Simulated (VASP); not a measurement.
Cs2CaPtC6N6:

```
Cs Ca Pt C N
1.0
     0.00000    5.29700    5.29700
     5.29700    0.00000    5.29700
     5.29700    5.29700    0.00000
Cs Ca Pt C N
2 1 1 6 6
Direct
  0.25000 0.25000 0.25000
  0.75000 0.75000 0.75000
  0.50000 0.50000 0.50000
  0.00000 0.00000 0.00000
  0.81905 0.18095 0.18095
  0.18095 0.81905 0.18095
  0.18095 0.18095 0.81905
  0.18095 0.81905 0.81905
  0.81905 0.18095 0.81905
  0.81905 0.81905 0.18095
  0.70861 0.29139 0.29139
  0.29139 0.70861 0.29139
  0.29139 0.29139 0.70861
  0.29139 0.70861 0.70861
  0.70861 0.29139 0.70861
  0.70861 0.70861 0.29139
```

| Item | Value |
| --- | --- |
| Program | VASP 6.6.1 |
| Task | relaxation of cell and atoms |
| Functional | PBE |
| Potentials or basis | VASP PAW PBE potentials, release 64 (Cs_sv, Ca_sv, Pt, C, N) |
| Cutoff | 600 eV |
| k mesh | 4 × 4 × 4 |
| Occupations | gaussian, width 0.1 eV |
| Spin | no spin polarisation |

At the start: pressure 12.6 GPa; volume 18.58 Å³/atom.

Q: Where does the relaxation end?

A: Over 15 steps the energy falls by 195.3 meV/atom and the volume is 24.33 Å³/atom (+31.0 %); space group Fm-3m (No. 225, to 0.1 Å) before and after.

Step by step:
| step | energy change (eV) | largest force (eV/Å) | pressure (GPa) | volume (Å³) |
| --- | --- | --- | --- | --- |
| 1 | 0.0000 | 0.5500 | 12.55 | 297.25 |
| 2 | -0.5974 | 7.3549 | -4.48 | 364.38 |
| 3 | -1.1846 | 4.0412 | 0.62 | 332.25 |
| 4 | -2.5578 | 1.8418 | 2.81 | 355.59 |
| 5 | -2.8974 | 2.1435 | 3.59 | 373.06 |
| 6 | -2.9022 | 1.8041 | 3.52 | 371.32 |
| 7 | -3.0974 | 0.8727 | 0.45 | 393.70 |
| 8 | -3.0977 | 0.8349 | 0.34 | 394.64 |
| 9 | -3.1009 | 0.8026 | -0.44 | 390.50 |
| 10 | -3.1146 | 0.1152 | -0.08 | 392.47 |
| 11 | -3.1157 | 0.1071 | -0.06 | 392.27 |
| 12 | -3.1187 | 0.0819 | -0.03 | 391.68 |
| 13 | -3.1228 | 0.0603 | 0.03 | 390.51 |
| 14 | -3.1229 | 0.0644 | 0.18 | 388.16 |
| 15 | -3.1242 | 0.0386 | 0.11 | 389.30 |

Final structure:
```yaml
crystal:
  lattice:
    - [0.00000, 5.79541, 5.79541]
    - [5.79541, 0.00000, 5.79541]
    - [5.79541, 5.79541, 0.00000]
  atoms:
    - { symbol: Cs, position: [0.25000, 0.25000, 0.25000] }
    - { symbol: Cs, position: [0.75000, 0.75000, 0.75000] }
    - { symbol: Ca, position: [0.50000, 0.50000, 0.50000] }
    - { symbol: Pt, position: [0.00000, 0.00000, 0.00000] }
    - { symbol: C, position: [0.81065, 0.18935, 0.18935] }
    - { symbol: C, position: [0.18935, 0.81065, 0.18935] }
    - { symbol: C, position: [0.18935, 0.18935, 0.81065] }
    - { symbol: C, position: [0.18935, 0.81065, 0.81065] }
    - { symbol: C, position: [0.81065, 0.18935, 0.81065] }
    - { symbol: C, position: [0.81065, 0.81065, 0.18935] }
    - { symbol: N, position: [0.70907, 0.29093, 0.29093] }
    - { symbol: N, position: [0.29093, 0.70907, 0.29093] }
    - { symbol: N, position: [0.29093, 0.29093, 0.70907] }
    - { symbol: N, position: [0.29093, 0.70907, 0.70907] }
    - { symbol: N, position: [0.70907, 0.29093, 0.70907] }
    - { symbol: N, position: [0.70907, 0.70907, 0.29093] }
```

Caveat: the volume moved by over 15 % at a fixed basis, so the end points are rough.

Timing: the PBE cell relaxation behind this (16 atoms in its input) took 52 min of wall time on one MPI rank of Intel Xeon Platinum 8259CL (Skylake/Cascade Lake). Launch command: `mpirun -np 1 vasp_std > vasp.out`. The host was shared with other jobs.
